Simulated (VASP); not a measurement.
# Re (Fm-3m) in VASP: notebook

The runs below take Re through single point, relaxation of cell and atoms, with r2SCAN.

Everything below comes from runs of VASP 6.6.1. Logs are shortened: lines on timing, memory, paths and dates and some standing lists are left out, and cuts for length are marked.

### Step 1. The cell of the first run

The structure is cubic, space group Fm-3m (No. 225). Conventional cell: a = 3.893 Å, b = 3.893 Å, c = 3.893 Å, α = 90.00°, β = 90.00°, γ = 90.00°. Within 3.6 Å of Re (site symmetry m-3m) lie 12 Re at 2.75 Å.

This isn't the form of Re at room conditions, which is hcp.

### Step 2. Single point, r2SCAN

The input, POSCAR:

```
Re
1.0
    0.0000000000      1.9467225522      1.9467225522
    1.9467225522      0.0000000000      1.9467225522
    1.9467225522      1.9467225522      0.0000000000
Re
1
Direct
    0.0000000000      0.0000000000      0.0000000000
```

The input, INCAR.step1:

```
SYSTEM = Re
  ALGO = Normal
  EDIFF = 1E-4
  ENCUT = 520
  GGA = PE
  ISMEAR = 0
  LASPH = .True.
  LCHARG = .False.
  LREAL = .False.
  LWAVE = .True.
  NBANDS = 10
  NELM = 100
  PREC = Accurate
  SIGMA = 0.1
```

The input, INCAR.step2:

```
SYSTEM = Re
  ALGO = Normal
  EDIFF = 1E-6
  ENCUT = 520
  ISIF = 2
  ISMEAR = 0
  ISTART = 1
  LASPH = .True.
  LCHARG = .False.
  LMIXTAU = .True.
  LREAL = .False.
  LWAVE = .False.
  METAGGA = R2SCAN
  NBANDS = 10
  NELM = 100
  PREC = Accurate
  SIGMA = 0.1
```

The input, KPOINTS:

```
k-points
0
Gamma
  18 18 18
  0 0 0
```

Potentials or basis: VASP PAW PBE potentials, release 64 (Re).

Started as:

```bash
cat potpaw_PBE.64/Re/POTCAR > POTCAR
cp INCAR.step1 INCAR
mpirun -np 1 vasp_std > vasp.out
cp INCAR.step2 INCAR
mpirun -np 1 vasp_std > vasp.out
```

OUTCAR:

```text
SYSTEM = Re
   EDIFF = 1E-6
   ENCUT = 520
   ISIF = 2
   ISMEAR = 0
   ISTART = 1
   LASPH = .True.
   LREAL = .False.
   METAGGA = R2SCAN
   NELM = 100
   PREC = Accurate

 ion  position               nearest neighbor table
   1  0.000  0.000  0.000-

  LATTYP: Found a face centered cubic cell.
 ALAT       =     3.8934451044

  Lattice vectors:

 A1 = (   0.0000000000,   1.9467225522,   1.9467225522)
 A2 = (   1.9467225522,   0.0000000000,   1.9467225522)
 A3 = (   1.9467225522,   1.9467225522,   0.0000000000)

Analysis of symmetry for initial positions (statically):
=====================================================================
 Subroutine PRICEL returns:
 Original cell was already a primitive cell.

 Routine SETGRP: Setting up the symmetry group for a
 face centered cubic supercell.

 Subroutine GETGRP returns: Found 48 space group operations
 (whereof 48 operations were pure point group operations)
 out of a pool of 48 trial point group operations.

The static configuration has the point symmetry O_h .

Analysis of symmetry for dynamics (positions and initial velocities):
=====================================================================
 Subroutine PRICEL returns:
 Original cell was already a primitive cell.

 Routine SETGRP: Setting up the symmetry group for a
 face centered cubic supercell.

 Subroutine GETGRP returns: Found 48 space group operations
 (whereof 48 operations were pure point group operations)
 out of a pool of 48 trial point group operations.

The dynamic configuration has the point symmetry O_h .

 Subroutine INISYM returns: Found 48 space group operations
 (whereof 48 operations are pure point group operations),
 and found     1 'primitive' translations

----------------------------------------------------------------------------------------

                                     Primitive cell

  volume of cell :      14.7551

  direct lattice vectors                    reciprocal lattice vectors
     0.000000000  1.946722552  1.946722552    -0.256841942  0.256841942  0.256841942
     1.946722552  0.000000000  1.946722552     0.256841942 -0.256841942  0.256841942
     1.946722552  1.946722552  0.000000000     0.256841942  0.256841942 -0.256841942

  length of vectors
     2.753081435  2.753081435  2.753081435     0.444863292  0.444863292  0.444863292

  position of ions in fractional coordinates (direct lattice)
     0.000000000  0.000000000  0.000000000

  ion indices of the primitive-cell ions
   primitive index   ion index
                 1           1

----------------------------------------------------------------------------------------

 KPOINTS: k-points

Automatic generation of k-mesh.
 Grid dimensions read from file:
 generate k-points for:   18   18   18

 Generating k-lattice:

  Cartesian coordinates                     Fractional coordinates (reciprocal lattice)
    -0.014268997  0.014268997  0.014268997     0.055555556  0.000000000  0.000000000
     0.014268997 -0.014268997  0.014268997     0.000000000  0.055555556  0.000000000
     0.014268997  0.014268997 -0.014268997     0.000000000  0.000000000  0.055555556

  Length of vectors
     0.024714627  0.024714627  0.024714627

  Shift w.r.t. Gamma in fractional coordinates (k-lattice)
     0.000000000  0.000000000  0.000000000

 Subroutine IBZKPT returns following result:
 ===========================================

 Found    195 irreducible k-points:

 Following reciprocal coordinates:
            Coordinates               Weight
  0.000000  0.000000  0.000000      1.000000
  0.055556  0.000000  0.000000      8.000000
  0.111111  0.000000  0.000000      8.000000
  0.166667  0.000000  0.000000      8.000000
  0.222222  0.000000  0.000000      8.000000
  0.277778  0.000000  0.000000      8.000000
[... 16 lines left out ...]
 -0.277778  0.055556  0.000000     24.000000
 -0.222222  0.055556  0.000000     24.000000
 [... further k-points ...]
   k-points           NKPTS =    195   k-points in BZ     NKDIM =    195   number of bands    NBANDS=     10
   number of dos      NEDOS =    301   number of ions     NIONS =      1
   total plane-waves  NPLWV =   8000
   dimension x,y,z NGX =    20 NGY =   20 NGZ =   20
   dimension x,y,z NGXF=    40 NGYF=   40 NGZF=   40
   ions per type =               1
   NGX,Y,Z   is equivalent  to a cutoff of  12.08, 12.08, 12.08 a.u.
   NGXF,Y,Z  is equivalent  to a cutoff of  24.15, 24.15, 24.15 a.u.
 SYSTEM =  Re
   PREC   = accura    normal or accurate (medium, high low for compatibility)
   ISTART =      1    job   : 0-new  1-cont  2-samecut
   ICHARG =      0    charge: 1-file 2-atom 10-const
   ISPIN  =      1    spin polarized calculation?
   LNONCOLLINEAR =      F non collinear calculations
   LSORBIT =      F    spin-orbit coupling
   LASPH  =      T    aspherical Exc in radial PAW
   ENCUT  =  520.0 eV  38.22 Ry    6.18 a.u.   5.12  5.12  5.12*2*pi/ulx,y,z
   NELM   =    100;   NELMIN=  2; NELMDL=  0     # of ELM steps
   EDIFF  = 0.1E-05   stopping-criterion for ELM
   LREAL  =      F    real-space projection
   EDIFFG = 0.1E-04   stopping-criterion for IOM
   NSW    =      0    number of steps for IOM
   IBRION =     -1    ionic relax: 0-MD 1-quasi-New 2-CG
   NFREE  =      0    steps in history (QN), initial steepest desc. (CG)
   ISIF   =      2    stress and relaxation
   ISYM   =      2    0-nonsym 1-usesym 2-fastsym
   POTIM  = 0.5000    time-step for ionic-motion
   TEBEG  =    0.0;   TEEND  =   0.0 temperature during run
   PSTRESS=    0.0 pullay stress
   NELECT =       7.0000    total number of electrons
   NUPDOWN=      -1.0000    fix difference up-down
   EMIN   =  10.00;   EMAX   =-10.00  energy-range for DOS
   EFERMI =   0.00;   METHOD = LEGACY
   ISMEAR =     0;   SIGMA  =   0.10  broadening in eV -4-tet -1-fermi 0-gaus
   EFERMI_NEDOS =   21; number of points for ismear=-14 and -15
   IALGO  =     38    algorithm
   IMIX   =      4    mixing-type and parameters
     AMIX     =   0.40;   BMIX     =  1.00
     AMIX_MAG =   1.60;   BMIX_MAG =  1.00
  volume/ion in A,a.u.               =      14.76        99.57
  Fermi-wavevector in a.u.,A,eV,Ry     =   1.276812  2.412824 22.180865  1.630248
  Thomas-Fermi vector in A             =   2.409447
   LORBIT       =      0    0 simple, 1 ext, 2 COOP (PROOUT), +10 PAW based schemes
   METAGGA = R2SCAN    functional components
   LHFCALC =     F    Hartree Fock is set to
   AEXX    =    0.0000 exact exchange contribution
   IVDW    =     0    specifies the selected vdW correction
   LEPSILON=     F    determine dielectric tensor
   LRPA    =     F    only Hartree local field effects (RPA)
 non-spin polarized calculation
 Gauss-broadening in eV      SIGMA  =   0.10
  energy-cutoff  :      520.00
  volume of cell :       14.76
 maximum number of plane-waves:       411
   NGX = 11   NGY = 11   NGZ = 11

 number of electron       7.0000001 magnetization

 Free energy of the ion-electron system (eV)
  ---------------------------------------------------
  ext. energy  EPLUGINS =         0.00000000
  ---------------------------------------------------
  free energy    TOTEN  =       -52.39230237 eV

  energy without entropy =      -52.38812251  energy(sigma->0) =      -52.39021244

 E-fermi :   7.9425     XC(G=0): -14.9773

 val. band max:        7.9385268700   @ k =   0.4444   0.3889   0.0556
 cond. band min:       7.9555239434   @ k =  -0.4444   0.3889   0.0000
 fundamental gap:      0.0169970734
 Fermi energy:         7.9425268621

 k-point     1 :       0.0000    0.0000    0.0000
  band No.  band energies     occupation
      1      -2.6784      2.00000
      2       5.9277      2.00000
      3       5.9277      2.00000
      4       5.9277      2.00000
      5       9.3207      0.00000
      6       9.3207      0.00000
      7      22.4556      0.00000
      8      28.5446      0.00000
      9      28.5446      0.00000
     10      28.5446      0.00000

 k-point     2 :       0.0556    0.0000    0.0000
  band No.  band energies     occupation
      1      -2.5281      2.00000
      2       5.8225      2.00000
      3       5.9984      2.00000
      4       5.9984      2.00000
      5       9.2631      0.00000
      6       9.2631      0.00000
      7      22.7494      0.00000
      8      27.7265      0.00000
      9      28.8168      0.00000
     10      28.8168      0.00000

 k-point     3 :       0.1111    0.0000    0.0000
  band No.  band energies     occupation
      1      -2.0933      2.00000
      2       5.5515      2.00000
      3       6.1837      2.00000
      4       6.1837      2.00000
      5       9.1338      0.00000
      6       9.1338      0.00000
      7      23.5470      0.00000
      8      26.2627      0.00000
      9      29.6078      0.00000
     10      29.6078      0.00000

 k-point     4 :       0.1667    0.0000    0.0000
  band No.  band energies     occupation
      1      -1.4286      2.00000
      2       5.2310      2.00000
      3       6.3916      2.00000
      4       6.3916      2.00000
      5       9.0628      0.00000
      6       9.0628      0.00000
      7      24.1776      0.00000
      8      25.3201      0.00000
      9      30.8484      0.00000
     10      30.8484      0.00000
[... 222 lines left out ...]
 k-point    22 :      -0.3333    0.0556    0.0000
  band No.  band energies     occupation
      1       0.7477      2.00000
      2       5.8440      2.00000
      3       5.9932      2.00000
      4       6.1769      2.00000
      5      10.2156      0.00000
      6      11.3052      0.00000
      7      20.6420      0.00000
      8      24.3577      0.00000
      9      30.5135      0.00000
     10      32.6224      0.00000

 k-point    23 :      -0.2778    0.0556    0.0000
  band No.  band energies     occupation
      1       0.3908      2.00000
      2       5.1361      2.00000
      3       6.2367      2.00000
      4       6.4037      2.00000
      5       9.4341      0.00000
      6      10.5738      0.00000
      7      21.7822      0.00000
      8      25.8850      0.00000
      9      31.7481      0.00000
     10      32.9153      0.00000

 k-point    24 :      -0.2222    0.0556    0.0000
  band No.  band energies     occupation
      1      -0.2614      2.00000
      2       4.8953      2.00000
      3       6.4314      2.00000
      4       6.5720      2.00000
      5       8.8449      0.00000
      6       9.9284      0.00000
      7      22.9428      0.00000
      8      26.4329      0.00000
      9      31.5702      0.00000
     10      32.8836      0.00000

 [... further k-points ...]

------------------------ aborting loop because EDIFF is reached ----------------------------------------

  FORCE on cell =-STRESS in cart. coord.  units (eV):
  Direction    XX          YY          ZZ          XY          YZ          ZX
  --------------------------------------------------------------------------------------
  -------------------------------------------------------------------------------------
  Total       -0.0036645     -0.0036645     -0.0036645      0.0000000      0.0000000      0.0000000
  in kB       -0.3979089     -0.3979089     -0.3979089      0.0000000      0.0000000      0.0000000
  external PRESSURE =      -0.3979089 kB  Pullay stress =       0.0000000 kB

 VOLUME and BASIS-vectors are now :
 -----------------------------------------------------------------------------
  energy-cutoff  :      520.00
  volume of cell :       14.76
      direct lattice vectors                 reciprocal lattice vectors
     0.000000000  1.946722552  1.946722552    -0.256841942  0.256841942  0.256841942
     1.946722552  0.000000000  1.946722552     0.256841942 -0.256841942  0.256841942
     1.946722552  1.946722552  0.000000000     0.256841942  0.256841942 -0.256841942

 POSITION                                       TOTAL-FORCE (eV/Angst)
 -----------------------------------------------------------------------------------
      0.00000      0.00000      0.00000        -0.000000     -0.000000      0.000000
 -----------------------------------------------------------------------------------
    total drift:                               -0.000000     -0.000000     -0.000000

  FREE ENERGIE OF THE ION-ELECTRON SYSTEM (eV)
  ---------------------------------------------------
  free  energy   TOTEN  =       -52.3923023739 eV

  energy  without entropy=      -52.3881225149  energy(sigma->0) =      -52.39021244
```

Wall time 86 s (1 thread of Oxide Virtual Turin-like, shared host); peak memory 0.12 GiB.

Results:

* Free energy: -52.3923 eV
* Pressure: 0.0 GPa
* Band gap on the k mesh: zero (an odd number of electrons rules out a gap without spin polarisation)

Levels at points of the mesh, in eV from the Fermi level:
```csv
k point,band 2,band 3,band 4,band 5,band 6,band 7
"(0.00, 0.00, 0.00)",-2.01,-2.01,-2.01,1.38,1.38,14.51
"(0.50, 0.00, 0.00)",-2.18,-2.18,0.10,3.94,3.94,10.44
"(0.50, 0.50, 0.00)",-6.26,2.82,3.95,4.66,4.66,12.88
```

Caveat: the PAW data sets were made with another functional, which shifts forces and pressure a little; spin-orbit coupling is left out, which moves the levels of the heavy elements.

(Continued in part 2 of 2.)
